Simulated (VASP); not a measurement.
# K (P-1) in VASP: single point with r2SCAN

Aim: the single point of K with r2SCAN.

Everything below comes from runs of VASP 6.6.1. Logs are shortened: lines on timing, memory, paths and dates and some standing lists are left out, and cuts for length are marked.

### 1 The cell of the first run

The typed cell holds 2 atoms: a = 4.762 Å, b = 4.762 Å, c = 7.830 Å, α = 90.00°, β = 90.00°, γ = 120.00°.

### 2 Single point, r2SCAN

File POSCAR:

```
K
1.0
    4.7623960000      0.0000000000      0.0000000000
   -2.3811980000      4.1243560000      0.0000000000
    0.0000000000      0.0000000000      7.8299710000
K
2
Direct
    0.3286764285      0.6719770268      0.2604701117
    0.6713235715      0.3280229732      0.7395298883
```

File INCAR.step1:

```
  PREC = Accurate
  ENCUT = 550
  ISMEAR = 0
  SIGMA = 0.05
  LREAL = F
  LASPH = T
  NELM = 120
  NBANDS = 16
  GGA = PE
  ALGO = Normal
  EDIFF = 1E-5
  LWAVE = T
  LCHARG = F
  GGA_COMPAT = F
```

File INCAR.step2:

```
  PREC = Accurate
  ENCUT = 550
  EDIFF = 1E-6
  ISMEAR = 0
  SIGMA = 0.05
  LREAL = F
  LASPH = T
  NELM = 120
  ALGO = Normal
  ISIF = 2
  LWAVE = F
  LCHARG = F
  METAGGA = R2SCAN
  LMIXTAU = T
  NBANDS = 16
  ISTART = 1
  GGA_COMPAT = F
```

File KPOINTS:

```
Automatic mesh
0
Gamma
  3 3 2
```

Potentials or basis: VASP PAW PBE potentials, release 64 (K_sv).

Started as:

```sh
$ cat potpaw_PBE.64/K_sv/POTCAR > POTCAR
$ cp INCAR.step1 INCAR
$ mpirun -np 1 vasp_std > vasp.out
$ cp INCAR.step2 INCAR
$ mpirun -np 1 vasp_std > vasp.out
```

OUTCAR:

```text
PREC = Accurate
   ENCUT = 550
   EDIFF = 1E-6
   ISMEAR = 0
   LREAL = F
   LASPH = T
   NELM = 120
   ISIF = 2
   METAGGA = R2SCAN
   ISTART = 1

 ion  position               nearest neighbor table
   1  0.329  0.672  0.260-
   2  0.671  0.328  0.740-

  LATTYP: Found a hexagonal cell.
 ALAT       =     4.7623960000
 C/A-ratio  =     1.6441243021

  Lattice vectors:

 A1 = (   4.7623960000,   0.0000000000,   0.0000000000)
 A2 = (  -2.3811980000,   4.1243560000,   0.0000000000)
 A3 = (   0.0000000000,   0.0000000000,   7.8299710000)

Analysis of symmetry for initial positions (statically):
=====================================================================
 Subroutine PRICEL returns:
 Original cell was already a primitive cell.

 Routine SETGRP: Setting up the symmetry group for a
 hexagonal supercell.

 Subroutine GETGRP returns: Found  2 space group operations
 (whereof  2 operations were pure point group operations)
 out of a pool of 24 trial point group operations.

The static configuration has the point symmetry S_2 .

Analysis of symmetry for dynamics (positions and initial velocities):
=====================================================================
 Subroutine PRICEL returns:
 Original cell was already a primitive cell.

 Routine SETGRP: Setting up the symmetry group for a
 hexagonal supercell.

 Subroutine GETGRP returns: Found  2 space group operations
 (whereof  2 operations were pure point group operations)
 out of a pool of 24 trial point group operations.

The dynamic configuration has the point symmetry S_2 .

 Subroutine INISYM returns: Found  2 space group operations
 (whereof  2 operations are pure point group operations),
 and found     1 'primitive' translations

----------------------------------------------------------------------------------------

                                     Primitive cell

  volume of cell :     153.7949

  direct lattice vectors                    reciprocal lattice vectors
[... 61 lines left out ...]
   NGXF,Y,Z  is equivalent  to a cutoff of  25.13, 25.13, 25.48 a.u.
 SYSTEM =  unknown system
   PREC   = accura    normal or accurate (medium, high low for compatibility)
   ISTART =      1    job   : 0-new  1-cont  2-samecut
   ICHARG =      0    charge: 1-file 2-atom 10-const
   ISPIN  =      1    spin polarized calculation?
   LNONCOLLINEAR =      F non collinear calculations
   LSORBIT =      F    spin-orbit coupling
   LASPH  =      T    aspherical Exc in radial PAW
   ENCUT  =  550.0 eV  40.42 Ry    6.36 a.u.   9.11  9.11 14.97*2*pi/ulx,y,z
   NELM   =    120;   NELMIN=  2; NELMDL=  0     # of ELM steps
   EDIFF  = 0.1E-05   stopping-criterion for ELM
   LREAL  =      F    real-space projection
   EDIFFG = 0.1E-04   stopping-criterion for IOM
   NSW    =      0    number of steps for IOM
   IBRION =     -1    ionic relax: 0-MD 1-quasi-New 2-CG
   NFREE  =      0    steps in history (QN), initial steepest desc. (CG)
   ISIF   =      2    stress and relaxation
   ISYM   =      2    0-nonsym 1-usesym 2-fastsym
   POTIM  = 0.5000    time-step for ionic-motion
   TEBEG  =    0.0;   TEEND  =   0.0 temperature during run
   PSTRESS=    0.0 pullay stress
   NELECT =      18.0000    total number of electrons
   NUPDOWN=      -1.0000    fix difference up-down
   EMIN   =  10.00;   EMAX   =-10.00  energy-range for DOS
   EFERMI =   0.00;   METHOD = LEGACY
   ISMEAR =     0;   SIGMA  =   0.05  broadening in eV -4-tet -1-fermi 0-gaus
   EFERMI_NEDOS =   21; number of points for ismear=-14 and -15
   IALGO  =     38    algorithm
   IMIX   =      4    mixing-type and parameters
     AMIX     =   0.40;   BMIX     =  1.00
     AMIX_MAG =   1.60;   BMIX_MAG =  1.00
  volume/ion in A,a.u.               =      76.90       518.93
  Fermi-wavevector in a.u.,A,eV,Ry     =   0.800790  1.513273  8.724925  0.641264
  Thomas-Fermi vector in A             =   1.908153
   LORBIT       =      0    0 simple, 1 ext, 2 COOP (PROOUT), +10 PAW based schemes
   METAGGA = R2SCAN    functional components
   LHFCALC =     F    Hartree Fock is set to
   AEXX    =    0.0000 exact exchange contribution
   IVDW    =     0    specifies the selected vdW correction
   LEPSILON=     F    determine dielectric tensor
   LRPA    =     F    only Hartree local field effects (RPA)
 non-spin polarized calculation
 Gauss-broadening in eV      SIGMA  =   0.05
  energy-cutoff  :      550.00
  volume of cell :      153.79
 maximum number of plane-waves:      4542
   NGX = 19   NGY = 19   NGZ = 29

 number of electron      17.9999999 magnetization

 Free energy of the ion-electron system (eV)
  ---------------------------------------------------
  ext. energy  EPLUGINS =         0.00000000
  ---------------------------------------------------
  free energy    TOTEN  =       -12.06631664 eV

  energy without entropy =      -12.05241097  energy(sigma->0) =      -12.05936381

 E-fermi :  -0.5587     XC(G=0):  -5.7962

 val. band max:       -0.5702878143   @ k =   0.0000   0.3333   0.5000
 cond. band min:       0.2733797908   @ k =   0.0000   0.0000   0.0000
 fundamental gap:      0.8436676051
 Fermi energy:        -0.5586595308

 k-point     1 :       0.0000    0.0000    0.0000
  band No.  band energies     occupation
      1     -33.8363      2.00000
      2     -33.8330      2.00000
      3     -16.5699      2.00000
      4     -16.5205      2.00000
      5     -16.5182      2.00000
      6     -16.5112      2.00000
[... 167 lines left out ...]
      3     -16.5588      2.00000
      4     -16.5583      2.00000
      5     -16.5496      2.00000
      6     -16.5439      2.00000
[... 8 lines left out ...]
     15       4.4856      0.00000
     16       4.7385      0.00000

------------------------ aborting loop because EDIFF is reached ----------------------------------------

  FORCE on cell =-STRESS in cart. coord.  units (eV):
  Direction    XX          YY          ZZ          XY          YZ          ZX
  --------------------------------------------------------------------------------------
  -------------------------------------------------------------------------------------
  Total        0.0254640      0.0474831     -0.1277153      0.0175771      0.0021647     -0.0033900
  in kB        0.2652744      0.4946614     -1.3304899      0.1831113      0.0225506     -0.0353154
  external PRESSURE =      -0.1901847 kB  Pullay stress =       0.0000000 kB

 VOLUME and BASIS-vectors are now :
 -----------------------------------------------------------------------------
  energy-cutoff  :      550.00
  volume of cell :      153.79
      direct lattice vectors                 reciprocal lattice vectors
     4.762396000  0.000000000  0.000000000     0.209978339  0.121231048  0.000000000
    -2.381198000  4.124356000  0.000000000     0.000000000  0.242462096  0.000000000
     0.000000000  0.000000000  7.829971000     0.000000000  0.000000000  0.127714394

 POSITION                                       TOTAL-FORCE (eV/Angst)
 -----------------------------------------------------------------------------------
     -0.03482      2.77147      2.03947         0.004430     -0.002818     -0.029375
      2.41602      1.35288      5.79050        -0.004430      0.002818      0.029375
 -----------------------------------------------------------------------------------
    total drift:                                0.000000     -0.000000     -0.000000

  FREE ENERGIE OF THE ION-ELECTRON SYSTEM (eV)
  ---------------------------------------------------
  free  energy   TOTEN  =       -12.0663166448 eV

  energy  without entropy=      -12.0524109657  energy(sigma->0) =      -12.05936381
```

Wall time 96 s (1 thread of Intel Xeon (Emerald Rapids), shared host); peak memory 0.29 GiB.

What came out:

| Property | Result |
| --- | --- |
| Free energy | -12.0663 eV |
| Pressure | 0.0 GPa |
| Largest force | 0.030 eV/Å |
| Band gap on the k mesh | zero (bands 9 and 10 overlap by 2.70 eV) |

Forces in eV/Å, atoms in the order of the input:
```
K    0.004 -0.003 -0.029
K   -0.004  0.003  0.029
```

Levels at points of the mesh, in eV from the Fermi level:
```tsv
k point	band 6	band 7	band 8	band 9	band 10	band 11	band 12	band 13
(0.00, 0.00, 0.00)	-15.95	-15.95	-15.95	-1.84	0.83	0.85	4.85	4.89
(0.00, 0.00, 0.50)	-15.96	-15.96	-15.95	-1.13	-1.09	3.22	3.47	4.90
```

Caveat: the k points lie up to 0.51 Å⁻¹ apart, too coarse for converged energies and pressures of a metal; the PAW data sets were made with another functional, which shifts forces and pressure a little.

The gap in the log of VASP goes by the Fermi energy; the results here count the filled bands.